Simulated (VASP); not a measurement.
# TiTe (Fm-3m) in VASP: a series of runs

The runs below take TiTe through single point, with PBE.

Everything below comes from runs of VASP 6.6.1. Logs are shortened: lines on timing, memory, paths and dates and some standing lists are left out, and cuts for length are marked.

**1. The cell of the first run**

The structure is cubic, space group Fm-3m (No. 225). Conventional cell: a = 6.180 Å, b = 6.180 Å, c = 6.180 Å, α = 90.00°, β = 90.00°, γ = 90.00°. Ti (site symmetry m-3m) has 6 Te at 3.09 Å within 4.1 Å. Within 4.1 Å of Te (site symmetry m-3m) lie 6 Ti at 3.09 Å.

**2. Single point, PBE**

The input, INCAR:

```
PREC = Accurate
ENCUT = 500
EDIFF = 1E-6
ISMEAR = -1
SIGMA = 0.05
LREAL = F
LASPH = T
NELM = 120
ALGO = Normal
ISIF = 2
LWAVE = F
LCHARG = F
GGA = PE
NBANDS = 16
GGA_COMPAT = F
```

The input, KPOINTS:

```
regular mesh
0
Gamma
  8 8 8
```

The input, POSCAR:

```
TiTe
1.0
    0.0000000000      3.0902038708      3.0902038708
    3.0902038708      0.0000000000      3.0902038708
    3.0902038708      3.0902038708      0.0000000000
Ti Te
1 1
Direct
    0.5000000000      0.5000000000      0.5000000000
    0.0000000000      0.0000000000      0.0000000000
```

Potentials or basis: VASP PAW PBE potentials, release 64 (Ti_sv, Te).

Launch:

```bash
cat potpaw_PBE.64/Ti_sv/POTCAR potpaw_PBE.64/Te/POTCAR > POTCAR
mpirun -np 1 vasp_std > vasp.out
```

OUTCAR:

```text
PREC = Accurate
   ENCUT = 500
   EDIFF = 1E-6
   ISMEAR = -1
   LREAL = F
   LASPH = T
   NELM = 120
   ISIF = 2
   GGA = PE

 ion  position               nearest neighbor table
   1  0.500  0.500  0.500-   2 3.09   2 3.09   2 3.09   2 3.09   2 3.09   2 3.09
   2  0.000  0.000  0.000-   1 3.09   1 3.09   1 3.09   1 3.09   1 3.09   1 3.09

  LATTYP: Found a face centered cubic cell.
 ALAT       =     6.1804077416

  Lattice vectors:

 A1 = (   0.0000000000,   3.0902038708,   3.0902038708)
 A2 = (   3.0902038708,   0.0000000000,   3.0902038708)
 A3 = (   3.0902038708,   3.0902038708,   0.0000000000)

Analysis of symmetry for initial positions (statically):
=====================================================================
 Subroutine PRICEL returns:
 Original cell was already a primitive cell.

 Routine SETGRP: Setting up the symmetry group for a
 face centered cubic supercell.

 Subroutine GETGRP returns: Found 48 space group operations
 (whereof 48 operations were pure point group operations)
 out of a pool of 48 trial point group operations.

The static configuration has the point symmetry O_h .

Analysis of symmetry for dynamics (positions and initial velocities):
=====================================================================
 Subroutine PRICEL returns:
 Original cell was already a primitive cell.

 Routine SETGRP: Setting up the symmetry group for a
 face centered cubic supercell.

 Subroutine GETGRP returns: Found 48 space group operations
 (whereof 48 operations were pure point group operations)
 out of a pool of 48 trial point group operations.

The dynamic configuration has the point symmetry O_h .

 Subroutine INISYM returns: Found 48 space group operations
 (whereof 48 operations are pure point group operations),
 and found     1 'primitive' translations

----------------------------------------------------------------------------------------

                                     Primitive cell

  volume of cell :      59.0189

  direct lattice vectors                    reciprocal lattice vectors
     0.000000000  3.090203871  3.090203871    -0.161801622  0.161801622  0.161801622
     3.090203871  0.000000000  3.090203871     0.161801622 -0.161801622  0.161801622
     3.090203871  3.090203871  0.000000000     0.161801622  0.161801622 -0.161801622

  length of vectors
     4.370208225  4.370208225  4.370208225     0.280248631  0.280248631  0.280248631

  position of ions in fractional coordinates (direct lattice)
     0.500000000  0.500000000  0.500000000
     0.000000000  0.000000000  0.000000000

  ion indices of the primitive-cell ions
   primitive index   ion index
                 1           1
                 2           2

----------------------------------------------------------------------------------------

 KPOINTS: regular mesh

Automatic generation of k-mesh.
 Grid dimensions read from file:
 generate k-points for:    8    8    8

 Generating k-lattice:

  Cartesian coordinates                     Fractional coordinates (reciprocal lattice)
    -0.020225203  0.020225203  0.020225203     0.125000000  0.000000000  0.000000000
     0.020225203 -0.020225203  0.020225203     0.000000000  0.125000000  0.000000000
     0.020225203  0.020225203 -0.020225203     0.000000000  0.000000000  0.125000000

  Length of vectors
     0.035031079  0.035031079  0.035031079

  Shift w.r.t. Gamma in fractional coordinates (k-lattice)
     0.000000000  0.000000000  0.000000000

 Subroutine IBZKPT returns following result:
 ===========================================

 Found     29 irreducible k-points:

 Following reciprocal coordinates:
            Coordinates               Weight
  0.000000  0.000000  0.000000      1.000000
  0.125000  0.000000  0.000000      8.000000
  0.250000  0.000000  0.000000      8.000000
  0.375000  0.000000  0.000000      8.000000
  0.500000  0.000000  0.000000      4.000000
  0.125000  0.125000  0.000000      6.000000
[... 16 lines left out ...]
  0.500000  0.250000  0.125000     48.000000
 -0.375000  0.250000  0.125000     24.000000
 [... further k-points ...]
   k-points           NKPTS =     29   k-points in BZ     NKDIM =     29   number of bands    NBANDS=     16
   number of dos      NEDOS =    301   number of ions     NIONS =      2
   total plane-waves  NPLWV =  32768
   dimension x,y,z NGX =    32 NGY =   32 NGZ =   32
   dimension x,y,z NGXF=    64 NGYF=   64 NGZF=   64
   ions per type =               1   1
   NGX,Y,Z   is equivalent  to a cutoff of  12.17, 12.17, 12.17 a.u.
   NGXF,Y,Z  is equivalent  to a cutoff of  24.35, 24.35, 24.35 a.u.
 SYSTEM =  unknown system
   PREC   = accura    normal or accurate (medium, high low for compatibility)
   ISTART =      0    job   : 0-new  1-cont  2-samecut
   ICHARG =      2    charge: 1-file 2-atom 10-const
   ISPIN  =      1    spin polarized calculation?
   LNONCOLLINEAR =      F non collinear calculations
   LSORBIT =      F    spin-orbit coupling
   LASPH  =      T    aspherical Exc in radial PAW
   ENCUT  =  500.0 eV  36.75 Ry    6.06 a.u.   7.97  7.97  7.97*2*pi/ulx,y,z
   NELM   =    120;   NELMIN=  2; NELMDL= -5     # of ELM steps
   EDIFF  = 0.1E-05   stopping-criterion for ELM
   LREAL  =      F    real-space projection
[... 7 lines left out ...]
   TEBEG  =    0.0;   TEEND  =   0.0 temperature during run
   PSTRESS=    0.0 pullay stress
   NELECT =      18.0000    total number of electrons
   NUPDOWN=      -1.0000    fix difference up-down
   EMIN   =  10.00;   EMAX   =-10.00  energy-range for DOS
   EFERMI =   0.00;   METHOD = LEGACY
   ISMEAR =    -1;   SIGMA  =   0.05  broadening in eV -4-tet -1-fermi 0-gaus
   EFERMI_NEDOS =   21; number of points for ismear=-14 and -15
   IALGO  =     38    algorithm
   IMIX   =      4    mixing-type and parameters
     AMIX     =   0.40;   BMIX     =  1.00
     AMIX_MAG =   1.60;   BMIX_MAG =  1.00
  volume/ion in A,a.u.               =      29.51       199.14
  Fermi-wavevector in a.u.,A,eV,Ry     =   1.101967  2.082415 16.521976  1.214331
  Thomas-Fermi vector in A             =   2.238402
   LORBIT       =      0    0 simple, 1 ext, 2 COOP (PROOUT), +10 PAW based schemes
   GGA     = PE    functional components
   LHFCALC =     F    Hartree Fock is set to
   AEXX    =    0.0000 exact exchange contribution
   IVDW    =     0    specifies the selected vdW correction
   LEPSILON=     F    determine dielectric tensor
   LRPA    =     F    only Hartree local field effects (RPA)
 non-spin polarized calculation
  energy-cutoff  :      500.00
  volume of cell :       59.02
 maximum number of plane-waves:      1524
   NGX = 15   NGY = 15   NGZ = 15

 number of electron      17.9999994 magnetization

 Free energy of the ion-electron system (eV)
  ---------------------------------------------------
  ext. energy  EPLUGINS =         0.00000000
  ---------------------------------------------------
  free energy    TOTEN  =       -11.01074580 eV

  energy without entropy =      -10.96569062  energy(sigma->0) =      -10.98821821

 E-fermi :   6.3019     XC(G=0):  -9.3848

 val. band max:        6.2847631837   @ k =  -0.2500   0.1250   0.0000
 cond. band min:       6.3027651728   @ k =   0.1250   0.1250   0.0000
 fundamental gap:      0.0180019891
 Fermi energy:         6.3019180343

 k-point     1 :       0.0000    0.0000    0.0000
  band No.  band energies     occupation
      1     -51.6924      2.00000
      2     -27.9560      2.00000
      3     -27.9560      2.00000
      4     -27.9560      2.00000
      5      -6.0943      2.00000
      6       4.7951      2.00000
[... 8 lines left out ...]
     15      13.2202      0.00000
     16      13.4969      0.00000

 k-point     2 :       0.1250    0.0000    0.0000
  band No.  band energies     occupation
      1     -51.6923      2.00000
      2     -27.9573      2.00000
      3     -27.9561      2.00000
      4     -27.9561      2.00000
      5      -5.9921      2.00000
      6       3.7668      2.00000
[... 8 lines left out ...]
     15      12.2271      0.00000
     16      13.1494      0.00000

 k-point     3 :       0.2500    0.0000    0.0000
  band No.  band energies     occupation
      1     -51.6922      2.00000
      2     -27.9602      2.00000
      3     -27.9564      2.00000
      4     -27.9564      2.00000
      5      -5.7214      2.00000
      6       2.3132      2.00000
[... 8 lines left out ...]
     15      11.9214      0.00000
     16      11.9813      0.00000

 k-point     4 :       0.3750    0.0000    0.0000
  band No.  band energies     occupation
      1     -51.6921      2.00000
      2     -27.9631      2.00000
      3     -27.9566      2.00000
      4     -27.9566      2.00000
      5      -5.4053      2.00000
      6       1.2160      2.00000
[... 8 lines left out ...]
     15      10.9131      0.00000
     16      10.9131      0.00000

 k-point     5 :       0.5000    0.0000    0.0000
  band No.  band energies     occupation
      1     -51.6920      2.00000
      2     -27.9643      2.00000
      3     -27.9567      2.00000
      4     -27.9567      2.00000
      5      -5.2558      2.00000
      6       0.7984      2.00000
[... 8 lines left out ...]
     15      10.4204      0.00000
     16      10.4204      0.00000

 k-point     6 :       0.1250    0.1250    0.0000
  band No.  band energies     occupation
      1     -51.6923      2.00000
      2     -27.9571      2.00000
      3     -27.9565      2.00000
      4     -27.9565      2.00000
      5      -5.9604      2.00000
      6       3.5288      2.00000
[... 8 lines left out ...]
     15      12.3030      0.00000
     16      12.4369      0.00000
[... 267 lines left out ...]
 k-point    21 :       0.5000    0.5000    0.0000
  band No.  band energies     occupation
      1     -51.6919      2.00000
      2     -27.9631      2.00000
      3     -27.9591      2.00000
      4     -27.9591      2.00000
      5      -5.1630      2.00000
      6       1.5377      2.00000
[... 8 lines left out ...]
     15      11.3854      0.00000
     16      14.9017      0.00000

 k-point    22 :       0.3750    0.2500    0.1250
  band No.  band energies     occupation
      1     -51.6921      2.00000
      2     -27.9606      2.00000
      3     -27.9581      2.00000
      4     -27.9568      2.00000
      5      -5.5351      2.00000
      6       1.9874      2.00000
[... 8 lines left out ...]
     15      10.7142      0.00000
     16      11.6020      0.00000

 k-point    23 :       0.5000    0.2500    0.1250
  band No.  band energies     occupation
      1     -51.6920      2.00000
      2     -27.9623      2.00000
      3     -27.9588      2.00000
      4     -27.9572      2.00000
      5      -5.2924      2.00000
      6       1.4665      2.00000
[... 8 lines left out ...]
     15      10.3266      0.00000
     16      11.9129      0.00000

 k-point    24 :      -0.3750    0.2500    0.1250
  band No.  band energies     occupation
      1     -51.6919      2.00000
      2     -27.9630      2.00000
      3     -27.9589      2.00000
      4     -27.9575      2.00000
      5      -5.1823      2.00000
      6       1.2436      2.00000
[... 8 lines left out ...]
     15      10.2456      0.00000
     16      12.1340      0.00000

 [... further k-points ...]

------------------------ aborting loop because EDIFF is reached ----------------------------------------

  FORCE on cell =-STRESS in cart. coord.  units (eV):
  Direction    XX          YY          ZZ          XY          YZ          ZX
  --------------------------------------------------------------------------------------
  -------------------------------------------------------------------------------------
  Total       -4.1883968     -4.1883968     -4.1883968     -0.0000000      0.0000000      0.0000000
  in kB     -113.7017122   -113.7017122   -113.7017122     -0.0000000      0.0000000      0.0000000
  external PRESSURE =    -113.7017122 kB  Pullay stress =       0.0000000 kB

 VOLUME and BASIS-vectors are now :
 -----------------------------------------------------------------------------
  energy-cutoff  :      500.00
  volume of cell :       59.02
      direct lattice vectors                 reciprocal lattice vectors
     0.000000000  3.090203871  3.090203871    -0.161801622  0.161801622  0.161801622
     3.090203871  0.000000000  3.090203871     0.161801622 -0.161801622  0.161801622
     3.090203871  3.090203871  0.000000000     0.161801622  0.161801622 -0.161801622

 POSITION                                       TOTAL-FORCE (eV/Angst)
 -----------------------------------------------------------------------------------
      3.09020      3.09020      3.09020        -0.000000      0.000000     -0.000000
      0.00000      0.00000      0.00000         0.000000     -0.000000      0.000000
 -----------------------------------------------------------------------------------
    total drift:                                0.000000     -0.000000      0.000000

  FREE ENERGIE OF THE ION-ELECTRON SYSTEM (eV)
  ---------------------------------------------------
  free  energy   TOTEN  =       -11.0107457993 eV

  energy  without entropy=      -10.9656906199  energy(sigma->0) =      -10.98821821
```

It took 19 s on 1 thread of Intel Xeon 8481C, shared host; peak memory 0.18 GiB.

What came out:

```yaml
Free_energy: -11.0107 eV
Pressure: -11.4 GPa
Band_gap_on_the_k_mesh: zero (bands 9 and 10 overlap by 0.68 eV)
```

Levels at points of the mesh, in eV from the Fermi level:
| k point | band 7 | band 8 | band 9 | band 10 | band 11 | band 12 |
| --- | --- | --- | --- | --- | --- | --- |
| (0.00, 0.00, 0.00) | -1.51 | -1.51 | -0.43 | -0.43 | -0.43 | -0.30 |
| (0.50, 0.00, 0.00) | -3.07 | -3.07 | 0.25 | 0.25 | 0.38 | 2.05 |
| (0.50, 0.50, 0.00) | -2.87 | -2.87 | -1.20 | 0.01 | 0.46 | 0.46 |

Caveat: the cell stands under tension; spin-orbit coupling is left out, which moves the levels of the heavy elements.

**3. Single point, PBE**

This run uses another cell than the first one, of 26.67 Å³/atom.

The input, INCAR:

```
SYSTEM = TiTe
ALGO = Normal
EDIFF = 1E-6
ENCUT = 500
GGA = PE
GGA_COMPAT = .FALSE.
ISIF = 2
ISMEAR = -1
LASPH = .TRUE.
LCHARG = .FALSE.
LREAL = .FALSE.
LWAVE = .FALSE.
NBANDS = 16
NELM = 120
PREC = Accurate
SIGMA = 0.05
```

The input, KPOINTS:

```
k-points
0
G
  8 8 8
  0 0 0
```

The input, POSCAR:

```
TiTe
1.0
    0.0000000000      2.9878030777      2.9878030777
    2.9878030777      0.0000000000      2.9878030777
    2.9878030777      2.9878030777      0.0000000000
Ti Te
1 1
Direct
    0.5000000000      0.5000000000      0.5000000000
    0.0000000000      0.0000000000      0.0000000000
```

Potentials or basis: VASP PAW PBE potentials, release 64 (Ti_sv, Te).

Launch:

```bash
cat potpaw_PBE.64/Ti_sv/POTCAR potpaw_PBE.64/Te/POTCAR > POTCAR
mpirun -np 1 vasp_std > vasp.out
```

It took 22 s on 1 thread of Intel Xeon 8481C, shared host; peak memory 0.19 GiB.

The run converged. Its results:

```
Free energy            : -11.3755 eV
Pressure               : -8.9 GPa
Band gap on the k mesh : zero (bands 9 and 10 overlap by 0.82 eV)
```

Levels at points of the mesh, in eV from the Fermi level:
| k point | band 7 | band 8 | band 9 | band 10 | band 11 | band 12 |
| --- | --- | --- | --- | --- | --- | --- |
| (0.00, 0.00, 0.00) | -1.48 | -1.48 | -0.54 | -0.54 | -0.54 | -0.37 |
| (0.50, 0.00, 0.00) | -3.34 | -3.34 | 0.28 | 0.28 | 0.45 | 2.12 |
| (0.50, 0.50, 0.00) | -3.06 | -3.06 | -1.48 | 0.01 | 0.55 | 0.55 |

Caveat: the cell stands under tension; spin-orbit coupling is left out, which moves the levels of the heavy elements.

The gap in the log of VASP goes by the Fermi energy; the results here count the filled bands.